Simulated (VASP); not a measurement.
# C41O in VASP: further runs, part 2 of 2

VASP 6.6.1. The steps go on from the part before.

### Step 6. Single point, PBE+D3(BJ)

Input file INCAR:

```
  PREC = Accurate
  ENCUT = 520
  EDIFF = 1E-6
  ISMEAR = 0
  SIGMA = 0.05
  LREAL = Auto
  LASPH = True
  NELM = 100
  ALGO = Normal
  ISIF = 2
  LWAVE = False
  LCHARG = True
  LDIPOL = True
  IDIPOL = 3
  DIPOL = 0.5 0.5 0.286
  GGA = PE
  IVDW = 12
  LELF = True
  LVHAR = True
  LVACPOTAV = True
  NBANDS = 112
  LUSENCCL = False
```

Input file KPOINTS:

```
regular mesh
0
Gamma
  4 4 1
```

Input file POSCAR:

```
C41O
1.0
    7.2946484380      0.0000000000      0.0000000000
   -3.3317658956      7.8620301879      0.0000000000
    0.0000000000      0.0000000000     23.5809581711
C O
41 1
Direct
    0.2500899670      0.1666966556      0.1696283913
    0.2500899670      0.6666966556      0.1696283913
    0.7500899670      0.1666966556      0.1696283913
    0.7500899670      0.6666966556      0.1696283913
    0.2499100331      0.3333033444      0.1696283913
    0.2499100331      0.8333033444      0.1696283913
    0.7499100330      0.3333033444      0.1696283913
    0.7499100331      0.8333033444      0.1696283913
    0.2500899670      0.4166966557      0.2218942371
    0.2500899670      0.9166966557      0.2218942371
    0.7500899670      0.4166966557      0.2218942371
    0.7500899670      0.9166966557      0.2218942371
    0.2499100331      0.0833033444      0.2218942371
    0.2499100331      0.5833033444      0.2218942371
    0.7499100331      0.0833033444      0.2218942371
    0.7499100331      0.5833033444      0.2218942371
    0.2500106166      0.1676584830      0.2741412246
    0.2500106166      0.6676584830      0.2741412246
    0.7500106166      0.1676584830      0.2741412246
    0.7500106166      0.6676584830      0.2741412246
    0.2499893834      0.3323415170      0.2741412246
    0.2499893834      0.8323415170      0.2741412246
    0.7499893834      0.3323415170      0.2741412246
    0.7499893834      0.8323415170      0.2741412246
    0.2500643137      0.4183240206      0.3266192408
    0.2500643137      0.9183240206      0.3266192408
    0.7500643137      0.4183240206      0.3266192408
    0.7500643137      0.9183240206      0.3266192408
    0.2499356863      0.0816759794      0.3266192408
    0.2499356863      0.5816759794      0.3266192408
    0.7499356863      0.0816759794      0.3266192408
    0.7499356863      0.5816759794      0.3266192408
    0.2498811848      0.1772167637      0.3744953071
    0.2498811848      0.6772167637      0.3744953071
    0.7498811848      0.1772167637      0.3744953071
    0.7498811848      0.6772167637      0.3744953071
    0.2501188152      0.3227832363      0.3744953071
    0.2501188152      0.8227832363      0.3744953071
    0.7501188152      0.3227832363      0.3744953071
    0.7501188152      0.8227832363      0.3744953071
    0.2498811848      0.3022167637      0.5632068924
    0.2498811848      0.3022167637      0.5144387299
```

Potentials or basis: VASP PAW PBE potentials, release 64 (C, O).

The run is started by

```bash
$ cat potpaw_PBE.64/C/POTCAR potpaw_PBE.64/O/POTCAR > POTCAR
$ mpirun -np 1 vasp_std > vasp.out
```

OUTCAR:

```text
PREC = Accurate
   ENCUT = 520
   EDIFF = 1E-6
   ISMEAR = 0
   LREAL = Auto
   LASPH = True
   NELM = 100
   ISIF = 2
   GGA = PE
   IVDW = 12
 IVDW          = 12

 ion  position               nearest neighbor table
   1  0.250  0.167  0.170-  13 1.42   5 1.42
   2  0.250  0.667  0.170-  14 1.42   6 1.42
   3  0.750  0.167  0.170-  15 1.42   7 1.42
   4  0.750  0.667  0.170-  16 1.42   8 1.42
   5  0.250  0.333  0.170-   9 1.42   1 1.42
   6  0.250  0.833  0.170-  10 1.42   2 1.42
   7  0.750  0.333  0.170-  11 1.42   3 1.42
   8  0.750  0.833  0.170-  12 1.42   4 1.42
   9  0.250  0.417  0.222-   5 1.42  14 1.42  21 1.43
  10  0.250  0.917  0.222-   6 1.42  13 1.42  22 1.43
  11  0.750  0.417  0.222-   7 1.42  16 1.42  23 1.43
  12  0.750  0.917  0.222-   8 1.42  15 1.42  24 1.43
  13  0.250  0.083  0.222-   1 1.42  10 1.42  17 1.43
  14  0.250  0.583  0.222-   2 1.42   9 1.42  18 1.43
[... 288 lines left out ...]
 fundamental gap:      0.0094445325
 Fermi energy:        -3.2548093045

 k-point     1 :       0.0000    0.0000    0.0000
  band No.  band energies     occupation
      1     -26.9152      2.00000
      2     -22.0200      2.00000
      3     -21.7403      2.00000
      4     -20.6467      2.00000
      5     -20.5218      2.00000
      6     -20.3860      2.00000
[... 989 lines left out ...]
     96      -0.3320      0.00000
     97      -0.3313      0.00000
 [bands above 97 left out]

------------------------ aborting loop because EDIFF is reached ----------------------------------------

 Edisp (eV)   -4.73483

 E8    (eV) :    -1.4088

  FORCE on cell =-STRESS in cart. coord.  units (eV):
  Direction    XX          YY          ZZ          XY          YZ          ZX
  --------------------------------------------------------------------------------------
  -------------------------------------------------------------------------------------
  Total      -0.00780    -5.62566   -10.63143     2.36439     0.02246    -0.00721
  in kB      -0.00924    -6.66475   -12.59511     2.80110     0.02661    -0.00854
  external pressure =       -6.42 kB  Pullay stress =        0.00 kB

 VOLUME and BASIS-vectors are now :
 -----------------------------------------------------------------------------
  energy-cutoff  :      520.00
  volume of cell :     1352.39
      direct lattice vectors                 reciprocal lattice vectors
     7.294648438  0.000000000  0.000000000     0.137086798  0.058094552 -0.000000000
    -3.331765896  7.862030188  0.000000000     0.000000000  0.127193610  0.000000000
     0.000000000  0.000000000 23.580958171     0.000000000 -0.000000000  0.042407098

 POSITION                                       TOTAL-FORCE (eV/Angst)
 -----------------------------------------------------------------------------------
      1.26892      1.31057      4.00000        -2.577116      6.080006      1.101977
     -0.39696      5.24159      4.00000        -2.575267      6.075803      1.103238
      4.91625      1.31057      4.00000        -2.575311      6.076332      1.103009
      3.25037      5.24159      4.00000        -2.575385      6.075996      1.103064
      0.71252      2.62044      4.00000         2.577141     -6.080094      1.102143
     -0.95337      6.55146      4.00000         2.575304     -6.075893      1.103144
[... 34 lines left out ...]
      0.81588      2.37604     13.28096        -0.001223     -0.001759     -0.735812
      0.81588      2.37604     12.13096        -0.003560      0.012926      0.781501
 -----------------------------------------------------------------------------------
    total drift:                               -0.000677      0.001621     -0.078367

  FREE ENERGIE OF THE ION-ELECTRON SYSTEM (eV)
  ---------------------------------------------------
  free  energy   TOTEN  =      -349.5798583163 eV

  energy  without entropy=     -349.5638250713  energy(sigma->0) =     -349.57184169

 vacuum level on the upper side and lower side of the slab         2.367         3.256
```

Run time: 2.7 min. Hardware: 1 × NVIDIA H100 80GB with 1 thread of AMD EPYC 7R13 (Zen 3), shared host; peak memory 2.4 GiB.

What came out:

```
Free energy                : -349.5799 eV
Largest force              : 6.695 eV/Å
Band gap on the k mesh     : 0.01 eV (least direct gap 0.03 eV)
Dispersion energy per atom : -0.113 eV
```

Forces on the atoms (eV/Å):
```
C   -2.577  6.080  1.102
C   -2.575  6.076  1.103
C   -2.575  6.076  1.103
C   -2.575  6.076  1.103
C    2.577 -6.080  1.102
C    2.575 -6.076  1.103
C    2.575 -6.076  1.103
C    2.575 -6.076  1.103
C   -0.161  0.379 -1.156
C   -0.161  0.381 -1.157
C   -0.161  0.380 -1.156
C   -0.161  0.380 -1.157
C    0.160 -0.378 -1.156
C    0.161 -0.380 -1.157
C    0.161 -0.380 -1.156
C    0.161 -0.380 -1.157
C    0.004 -0.010  0.009
C    0.002 -0.003  0.016
C    0.002 -0.005  0.016
C    0.002 -0.005  0.016
C   -0.002  0.005  0.010
C   -0.002  0.003  0.016
C   -0.002  0.005  0.016
C   -0.002  0.005  0.016
C    0.006  0.012  0.008
C    0.002  0.021 -0.010
C    0.002  0.020 -0.009
C    0.002  0.021 -0.009
C   -0.011  0.001 -0.004
C   -0.002 -0.022 -0.010
C   -0.002 -0.020 -0.009
C   -0.002 -0.021 -0.009
C    0.030 -0.068  0.035
C    0.032 -0.074  0.047
C    0.035 -0.078  0.049
C    0.034 -0.079  0.048
C   -0.022  0.050 -0.006
C   -0.032  0.073  0.048
C   -0.034  0.078  0.049
C   -0.035  0.078  0.048
C   -0.001 -0.002 -0.736
O   -0.004  0.013  0.782
```

Levels at points of the mesh, in eV from the valence-band top:
| k point | band 81 | band 82 | band 83 | band 84 | band 85 | band 86 | band 87 | band 88 | band 89 | band 90 |
| --- | --- | --- | --- | --- | --- | --- | --- | --- | --- | --- |
| (0.00, 0.00, 0.00) | -0.93 | -0.87 | -0.80 | -0.20 | -0.02 | 0.04 | 0.58 | 0.64 | 0.74 | 0.95 |
| (0.50, 0.00, 0.00) | -1.25 | -0.91 | -0.91 | -0.14 | -0.13 | 0.24 | 0.25 | 0.83 | 0.84 | 1.07 |
| (0.00, 0.50, 0.00) | -1.32 | -1.03 | -1.03 | -1.02 | -1.02 | 0.58 | 0.58 | 0.61 | 0.61 | 1.46 |
| (0.50, 0.50, 0.00) | -1.21 | -1.11 | -1.11 | -0.76 | -0.76 | 0.48 | 0.48 | 0.70 | 0.70 | 1.36 |

### Step 7. Summary

| cell | gap on the mesh (eV) | largest force (eV/Å) |
| --- | --- | --- |
| as given, atomic positions A | 0.01 | 6.70 |
| as given, atomic positions B | 0.01 | 6.69 |
| as given, atomic positions C | 0.01 | 6.69 |
| as given, atomic positions D | 0.01 | 6.69 |
| as given, atomic positions E | 0.01 | 6.70 |

Alike in all rows: task single point; level PBE+D3(BJ); potentials or basis VASP PAW PBE potentials, release 64 (C, O); no spin polarisation; k mesh 4 × 4 × 1; cutoff (eV) 520; smearing gaussian 0.05 eV.

Total energies depend on the potentials used, so only differences within one code and one set of settings carry meaning.
